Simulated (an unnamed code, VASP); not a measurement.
**Two plane-wave programs on KInGaC6N6**

INCAR

```
SYSTEM = KInGaC6N6
ALGO = Normal
EDIFF = 1E-6
EDIFFG = -0.04
ENCUT = 600
GGA = PE
IBRION = 2
ISIF = 3
ISMEAR = 0
LASPH = .True.
LCHARG = .False.
LREAL = Auto
LWAVE = .False.
NELM = 100
NSW = 90
PREC = Accurate
SIGMA = 0.1
```

Contents of KPOINTS:

```
k-points
0
Gamma
  4 4 4
  0 0 0
```

POSCAR

```
KInGaC6N6
1.0
    0.0000000000      5.1635000000      5.1635000000
    5.1635000000      0.0000000000      5.1635000000
    5.1635000000      5.1635000000      0.0000000000
K In Ga C N
1 1 1 6 6
Direct
    0.7500000000      0.7500000000      0.7500000000
    0.5000000000      0.5000000000      0.5000000000
    0.0000000000      0.0000000000      0.0000000000
    0.8164036000      0.1835964000      0.1835964000
    0.1835964000      0.1835964000      0.8164036000
    0.8164036000      0.1835964000      0.8164036000
    0.1835964000      0.8164036000      0.8164036000
    0.8164036000      0.8164036000      0.1835964000
    0.1835964000      0.8164036000      0.1835964000
    0.7031083600      0.2968916400      0.2968916400
    0.2968916400      0.2968916400      0.7031083600
    0.7031083600      0.2968916400      0.7031083600
    0.2968916400      0.7031083600      0.7031083600
    0.7031083600      0.7031083600      0.2968916400
    0.2968916400      0.7031083600      0.2968916400
```

Input for the unnamed code:

```yaml
crystal:
  lattice:
    - [0.0, 5.1635, 5.1635]
    - [5.1635, 0.0, 5.1635]
    - [5.1635, 5.1635, 0.0]
  atoms:
    - { symbol: K, position: [0.75, 0.75, 0.75] }
    - { symbol: In, position: [0.5, 0.5, 0.5] }
    - { symbol: Ga, position: [0.0, 0.0, 0.0] }
    - { symbol: C, position: [0.8164036, 0.1835964, 0.1835964] }
    - { symbol: C, position: [0.1835964, 0.1835964, 0.8164036] }
    - { symbol: C, position: [0.8164036, 0.1835964, 0.8164036] }
    - { symbol: C, position: [0.1835964, 0.8164036, 0.8164036] }
    - { symbol: C, position: [0.8164036, 0.8164036, 0.1835964] }
    - { symbol: C, position: [0.1835964, 0.8164036, 0.1835964] }
    - { symbol: "N", position: [0.70310836, 0.29689164, 0.29689164] }
    - { symbol: "N", position: [0.29689164, 0.29689164, 0.70310836] }
    - { symbol: "N", position: [0.70310836, 0.29689164, 0.70310836] }
    - { symbol: "N", position: [0.29689164, 0.70310836, 0.70310836] }
    - { symbol: "N", position: [0.70310836, 0.70310836, 0.29689164] }
    - { symbol: "N", position: [0.29689164, 0.70310836, 0.29689164] }
basis:
  ecutwfc: 420
kpoints:
  mp_grid: { grid: [4, 4, 4] }
hamiltonian:
  xc: pbe
scf:
  occupations: { method: gaussian, width: 0.1 }
  lower_state_search: "off"
output:
  forces: true
  stress: true
  eigenvalues: true
relax:
  adjacent_minimum: "off"
  f_tol: 0.04
  max_steps: 70
  cell: { stress_tol: 0.4 }
```

Alike in both runs: task relaxation of cell and atoms; functional PBE; k mesh 4 × 4 × 4; occupations gaussian, width 0.1 eV; no spin polarisation.

```csv
,VASP,unnamed code
version,VASP 6.6.1,unnamed code
potentials or method,"VASP PAW PBE potentials, release 64 (K_sv, In_d, Ga_d, C, N), cutoff 600 eV","scalar-relativistic, plane waves, PAW"
valence electrons in the cell,89,89
```

|  | VASP | unnamed code | unnamed code less VASP |
| --- | --- | --- | --- |
| gap on the k mesh at the Fermi level, each at its own relaxed structure (eV) | none | none | - |
| relaxed volume (Å³/atom) | 22.39 | 22.27 | -0.119 |
| relaxed length of the cell vector where the two differ most in proportion (Å) | 7.802 | 7.788 | -0.0138 |

A gap of «none» marks a metal or a gap that the smearing closes.

Noted on VASP's run: the standard files for N, O and F lose accuracy on very short bonds; the volume moved by over 15 %.

Cost of the runs:

|  | unnamed code | VASP |
| --- | --- | --- |
| wall time | 113 s | not given |
| run on | 1 thread | 1 core |
| processor | Intel Xeon Platinum 8175M (Skylake/Cascade Lake) | Intel Xeon Platinum 8488C (Sapphire Rapids) |
| launch command | `dft run input.yaml --threads 1 --pin off --max-ram 2560MiB --backend cpu --events-out ev --progress --plain --runs-dir out` | `mpirun -np 1 vasp_std > vasp.out` |

Each run was timed once on a host shared with other jobs, which can slow it. The unnamed code's time covers its whole relaxation, of 8 steps. The unnamed code was a development build. These times show the scale of the cost.
